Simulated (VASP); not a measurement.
# ZrSe2 in VASP: single point with revPBE+D3(BJ)

Aim: the single point of ZrSe2 with revPBE+D3(BJ).

Program: VASP 6.6.1. These are calculated values, not measurements. Logs are shortened: lines on timing, memory, paths and dates and some standing lists are left out, and cuts for length are marked.

## Step 1: The cell of the first run

The cell holds a slab with vacuum, 3 atoms: a = 3.804 Å, b = 3.804 Å, c = 26.560 Å, α = 90.00°, β = 90.00°, γ = 120.00°.

## Step 2: Single point, revPBE+D3(BJ)

INCAR reads:

```
SYSTEM = ZrSe2
PREC     = Accurate       ! precision mode
ENCUT    = 400            ! plane-wave cutoff, eV
EDIFF    = 1E-6           ! SCF threshold, eV
ISMEAR   = 0              ! smearing method
SIGMA    = 0.04           ! smearing width, eV
LREAL    = .False.        ! projectors in reciprocal space
LASPH    = .True.         ! aspherical terms in the spheres
NELM     = 120            ! most SCF steps
ALGO     = Normal         ! electronic algorithm
ISIF     = 2              ! what is computed and relaxed
LWAVE    = .False.        ! write WAVECAR
LCHARG   = .False.        ! write CHGCAR
LDIPOL   = .True.       
IDIPOL   = 3            
DIPOL    = 0.5 0.5 0.352
GGA      = RE             ! functional
IVDW     = 12             ! dispersion correction
NBANDS   = 19             ! bands
GGA_COMPAT= .False.      
NELMDL   = -8
```

KPOINTS reads:

```
regular mesh
0
Gamma
  12 12 1
  0 0 0
```

POSCAR reads:

```
ZrSe2
1.0
    3.8035657560      0.0000000000      0.0000000000
   -1.9017828780      3.2939845697      0.0000000000
    0.0000000000      0.0000000000     26.5600000000
Se Zr
2 1
Direct
    0.3333333333      0.6666666667      0.2926428720
    0.6666666667      0.3333333333      0.4109173573
    0.0000000000      0.0000000000      0.3519872635
```

Potentials or basis: VASP PAW PBE potentials, release 64 (Se, Zr_sv).

Run with:

```console
$ cat potpaw_PBE.64/Se/POTCAR potpaw_PBE.64/Zr_sv/POTCAR > POTCAR
$ mpirun -np 1 vasp_std > vasp.out
```

OUTCAR:

```text
SYSTEM = ZrSe2
   PREC = Accurate
   ENCUT = 400
   EDIFF = 1E-6
   ISMEAR = 0
   LREAL = .False.
   LASPH = .True.
   NELM = 120
   ISIF = 2
   GGA = RE
   IVDW = 12
   NELMDL = -8
 IVDW          = 12

 ion  position               nearest neighbor table
   1  0.333  0.667  0.293-   3 2.70   3 2.70   3 2.70
   2  0.667  0.333  0.411-   3 2.70   3 2.70   3 2.70
   3  0.000  0.000  0.352-   2 2.70   2 2.70   2 2.70   1 2.70   1 2.70   1 2.70

  LATTYP: Found a hexagonal cell.
 ALAT       =     3.8035657560
 C/A-ratio  =     6.9829212123

  Lattice vectors:

 A1 = (   3.8035657560,   0.0000000000,   0.0000000000)
 A2 = (  -1.9017828780,   3.2939845697,   0.0000000000)
 A3 = (   0.0000000000,   0.0000000000,  26.5600000000)

Analysis of symmetry for initial positions (statically):
=====================================================================
 Subroutine PRICEL returns:
 Original cell was already a primitive cell.

 Routine SETGRP: Setting up the symmetry group for a
 hexagonal supercell.

 Subroutine GETGRP returns: Found  6 space group operations
 (whereof  6 operations were pure point group operations)
 out of a pool of 24 trial point group operations.

The static configuration has the point symmetry C_3v.

Analysis of symmetry for dynamics (positions and initial velocities):
=====================================================================
 Subroutine PRICEL returns:
 Original cell was already a primitive cell.

 Routine SETGRP: Setting up the symmetry group for a
 hexagonal supercell.

 Subroutine GETGRP returns: Found  6 space group operations
 (whereof  6 operations were pure point group operations)
 out of a pool of 24 trial point group operations.

The dynamic configuration has the point symmetry C_3v.

 Subroutine INISYM returns: Found  6 space group operations
 (whereof  6 operations are pure point group operations),
 and found     1 'primitive' translations

----------------------------------------------------------------------------------------

                                     Primitive cell

  volume of cell :     332.7672

  direct lattice vectors                    reciprocal lattice vectors
     3.803565756  0.000000000  0.000000000     0.262911190  0.151791846  0.000000000
    -1.901782878  3.293984570  0.000000000     0.000000000  0.303583693  0.000000000
     0.000000000  0.000000000 26.560000000     0.000000000  0.000000000  0.037650602

  length of vectors
     3.803565756  3.803565756 26.560000000     0.303583693  0.303583693  0.037650602

  position of ions in fractional coordinates (direct lattice)
     0.333333333  0.666666667  0.292642872
     0.666666667  0.333333333  0.410917357
     0.000000000  0.000000000  0.351987263

  ion indices of the primitive-cell ions
   primitive index   ion index
                 1           1
                 2           2
                 3           3

----------------------------------------------------------------------------------------

 KPOINTS: regular mesh

Automatic generation of k-mesh.
 Grid dimensions read from file:
 generate k-points for:   12   12    1

 Generating k-lattice:

  Cartesian coordinates                     Fractional coordinates (reciprocal lattice)
     0.021909266  0.012649321  0.000000000     0.083333333 -0.000000000  0.000000000
     0.000000000  0.025298641  0.000000000     0.000000000  0.083333333  0.000000000
     0.000000000  0.000000000  0.037650602     0.000000000  0.000000000  1.000000000

  Length of vectors
     0.025298641  0.025298641  0.037650602

  Shift w.r.t. Gamma in fractional coordinates (k-lattice)
     0.000000000  0.000000000  0.000000000

 Subroutine IBZKPT returns following result:
 ===========================================

 Found     19 irreducible k-points:

 Following reciprocal coordinates:
            Coordinates               Weight
  0.000000  0.000000  0.000000      1.000000
  0.083333  0.000000  0.000000      6.000000
  0.166667  0.000000  0.000000      6.000000
  0.250000  0.000000  0.000000      6.000000
  0.333333  0.000000  0.000000      6.000000
  0.416667  0.000000  0.000000      6.000000
[... 11 lines left out ...]
  0.333333  0.250000  0.000000     12.000000
  0.333333  0.333333  0.000000      2.000000
   k-points           NKPTS =     19   k-points in BZ     NKDIM =     19   number of bands    NBANDS=     19
   number of dos      NEDOS =    301   number of ions     NIONS =      3
   total plane-waves  NPLWV = 141120
   dimension x,y,z NGX =    28 NGY =   28 NGZ =  180
   dimension x,y,z NGXF=    56 NGYF=   56 NGZF=  360
   ions per type =               2   1
   NGX,Y,Z   is equivalent  to a cutoff of  12.24, 12.24, 11.27 a.u.
   NGXF,Y,Z  is equivalent  to a cutoff of  24.48, 24.48, 22.53 a.u.
 SYSTEM =  ZrSe2
   PREC   = accura    normal or accurate (medium, high low for compatibility)
   ISTART =      0    job   : 0-new  1-cont  2-samecut
   ICHARG =      2    charge: 1-file 2-atom 10-const
   ISPIN  =      1    spin polarized calculation?
   LNONCOLLINEAR =      F non collinear calculations
   LSORBIT =      F    spin-orbit coupling
   LASPH  =      T    aspherical Exc in radial PAW
   ENCUT  =  400.0 eV  29.40 Ry    5.42 a.u.   6.20  6.20 43.31*2*pi/ulx,y,z
   NELM   =    120;   NELMIN=  2; NELMDL= -8     # of ELM steps
   EDIFF  = 0.1E-05   stopping-criterion for ELM
   LREAL  =      F    real-space projection
   EDIFFG = 0.1E-04   stopping-criterion for IOM
   NSW    =      0    number of steps for IOM
   IBRION =     -1    ionic relax: 0-MD 1-quasi-New 2-CG
   NFREE  =      0    steps in history (QN), initial steepest desc. (CG)
   ISIF   =      2    stress and relaxation
   ISYM   =      2    0-nonsym 1-usesym 2-fastsym
   POTIM  = 0.5000    time-step for ionic-motion
   TEBEG  =    0.0;   TEEND  =   0.0 temperature during run
   PSTRESS=    0.0 pullay stress
   NELECT =      24.0000    total number of electrons
   NUPDOWN=      -1.0000    fix difference up-down
   EMIN   =  10.00;   EMAX   =-10.00  energy-range for DOS
   EFERMI =   0.00;   METHOD = LEGACY
   ISMEAR =     0;   SIGMA  =   0.04  broadening in eV -4-tet -1-fermi 0-gaus
   EFERMI_NEDOS =   21; number of points for ismear=-14 and -15
   IALGO  =     38    algorithm
   IMIX   =      4    mixing-type and parameters
     AMIX     =   0.40;   BMIX     =  1.00
     AMIX_MAG =   1.60;   BMIX_MAG =  1.00
  volume/ion in A,a.u.               =     110.92       748.54
  Fermi-wavevector in a.u.,A,eV,Ry     =   0.681446  1.287747  6.318127  0.464369
  Thomas-Fermi vector in A             =   1.760231
   LORBIT       =      0    0 simple, 1 ext, 2 COOP (PROOUT), +10 PAW based schemes
   GGA     = RE    functional components
   LHFCALC =     F    Hartree Fock is set to
   AEXX    =    0.0000 exact exchange contribution
   IVDW    =    12    specifies the selected vdW correction
   LEPSILON=     F    determine dielectric tensor
   LRPA    =     F    only Hartree local field effects (RPA)
 non-spin polarized calculation
 Gauss-broadening in eV      SIGMA  =   0.04
  energy-cutoff  :      400.00
  volume of cell :      332.77
 maximum number of plane-waves:      6068
 NGX is ok and might be reduce to    28
   NGX = 13   NGY = 13   NGZ = 87

 number of electron      24.0000001 magnetization

 dipolmoment           0.000000      0.000000     -0.001821 electrons x Angstroem

 Free energy of the ion-electron system (eV)
  ---------------------------------------------------
  ext. energy  EPLUGINS =         0.00000000
  ---------------------------------------------------
  free energy    TOTEN  =       -18.75901330 eV

  energy without entropy =      -18.75901330  energy(sigma->0) =      -18.75901330

 E-fermi :  -3.0036     XC(G=0):  -2.5778

 val. band max:       -3.2925260696   @ k =   0.0000   0.0000   0.0000
 cond. band min:      -2.7202892438   @ k =   0.5000   0.0000   0.0000
 fundamental gap:      0.5722368258
 Fermi energy:        -3.0036131140

 k-point     1 :       0.0000    0.0000    0.0000
  band No.  band energies     occupation
      1     -52.7563      2.00000
      2     -30.7902      2.00000
      3     -30.6837      2.00000
      4     -30.6837      2.00000
      5     -16.1609      2.00000
      6     -15.2683      2.00000
[... 11 lines left out ...]
     18       1.2742      0.00000
     19       1.8887      0.00000

 k-point     2 :       0.0833    0.0000    0.0000
  band No.  band energies     occupation
      1     -52.7555      2.00000
      2     -30.7874      2.00000
      3     -30.6956      2.00000
      4     -30.6863      2.00000
      5     -16.1010      2.00000
      6     -15.2671      2.00000
[... 11 lines left out ...]
     18       1.5124      0.00000
     19       2.0094      0.00000

 k-point     3 :       0.1667    0.0000    0.0000
  band No.  band energies     occupation
      1     -52.7534      2.00000
      2     -30.7800      2.00000
      3     -30.7278      2.00000
      4     -30.6932      2.00000
      5     -15.9337      2.00000
      6     -15.2628      2.00000
[... 11 lines left out ...]
     18       2.0222      0.00000
     19       2.3370      0.00000

 k-point     4 :       0.2500    0.0000    0.0000
  band No.  band energies     occupation
      1     -52.7506      2.00000
      2     -30.7748      2.00000
      3     -30.7664      2.00000
      4     -30.7027      2.00000
      5     -15.6994      2.00000
      6     -15.2498      2.00000
[... 297 lines left out ...]
     18       3.8396      0.00000
     19       3.8965      0.00000

 k-point    18 :       0.3333    0.2500    0.0000
  band No.  band energies     occupation
      1     -52.7438      2.00000
      2     -30.8253      2.00000
      3     -30.7743      2.00000
      4     -30.7450      2.00000
      5     -15.1972      2.00000
      6     -15.0976      2.00000
[... 11 lines left out ...]
     18       3.9494      0.00000
     19       4.0896      0.00000

 k-point    19 :       0.3333    0.3333    0.0000
  band No.  band energies     occupation
      1     -52.7434      2.00000
      2     -30.8036      2.00000
      3     -30.8029      2.00000
      4     -30.7438      2.00000
      5     -15.1443      2.00000
      6     -15.1118      2.00000
[... 11 lines left out ...]
     18       4.1370      0.00000
     19       4.6203      0.00000

------------------------ aborting loop because EDIFF is reached ----------------------------------------

 vacuum level on the upper side and lower side of the slab       (xc-potential included)        -0.020         0.005

 Edisp (eV)   -1.55464

 E8    (eV) :    -1.1385

  FORCE on cell =-STRESS in cart. coord.  units (eV):
  Direction    XX          YY          ZZ          XY          YZ          ZX
  --------------------------------------------------------------------------------------
  -------------------------------------------------------------------------------------
  Total      -0.91112    -0.91112     0.17132     0.00000    -0.00000    -0.00000
  in kB      -4.38679    -4.38679     0.82486     0.00000    -0.00000    -0.00000
  external pressure =       -2.65 kB  Pullay stress =        0.00 kB

 VOLUME and BASIS-vectors are now :
 -----------------------------------------------------------------------------
  energy-cutoff  :      400.00
  volume of cell :      332.77
      direct lattice vectors                 reciprocal lattice vectors
     3.803565756  0.000000000  0.000000000     0.262911190  0.151791846  0.000000000
    -1.901782878  3.293984570  0.000000000     0.000000000  0.303583693  0.000000000
     0.000000000  0.000000000 26.560000000     0.000000000  0.000000000  0.037650602

 POSITION                                       TOTAL-FORCE (eV/Angst)
 -----------------------------------------------------------------------------------
     -0.00000      2.19599      7.77259        -0.000000      0.000000     -0.031249
      1.90178      1.09799     10.91397         0.000000      0.000000      0.105538
      0.00000      0.00000      9.34878         0.000000     -0.000000     -0.074289
 -----------------------------------------------------------------------------------
    total drift:                                0.000000      0.000000     -0.000054

  FREE ENERGIE OF THE ION-ELECTRON SYSTEM (eV)
  ---------------------------------------------------
  free  energy   TOTEN  =       -20.3136580638 eV

  energy  without entropy=      -20.3136580638  energy(sigma->0) =      -20.31365806

 vacuum level on the upper side and lower side of the slab         2.249         2.276
```

Run time: 3.2 min. Hardware: 1 thread of Intel Xeon 8481C, shared host; peak memory 0.38 GiB.

What came out:

| Quantity | Value |
| --- | --- |
| Free energy | -20.3137 eV |
| Largest force | 0.106 eV/Å |
| Band gap on the k mesh | 0.57 eV (least direct gap 1.16 eV) |
| Dispersion energy per atom | -0.518 eV |

Forces in eV/Å, atoms in the order of the input:
```
Se   0.000  0.000 -0.031
Se   0.000  0.000  0.106
Zr   0.000  0.000 -0.074
```

Levels at points of the mesh, in eV from the valence-band top:
```csv
k point,band 8,band 9,band 10,band 11,band 12,band 13,band 14,band 15,band 16,band 17
"(0.00, 0.00, 0.00)",-2.51,-2.51,-1.06,0.00,0.00,1.16,1.16,1.79,4.54,4.54
"(0.50, 0.00, 0.00)",-3.08,-2.47,-2.42,-1.44,-1.05,0.57,2.61,2.96,4.79,5.32
```

Caveat: semilocal functionals underestimate gaps, and a narrow one can read as zero; the PAW data sets were made with another functional, which shifts forces and pressure a little.
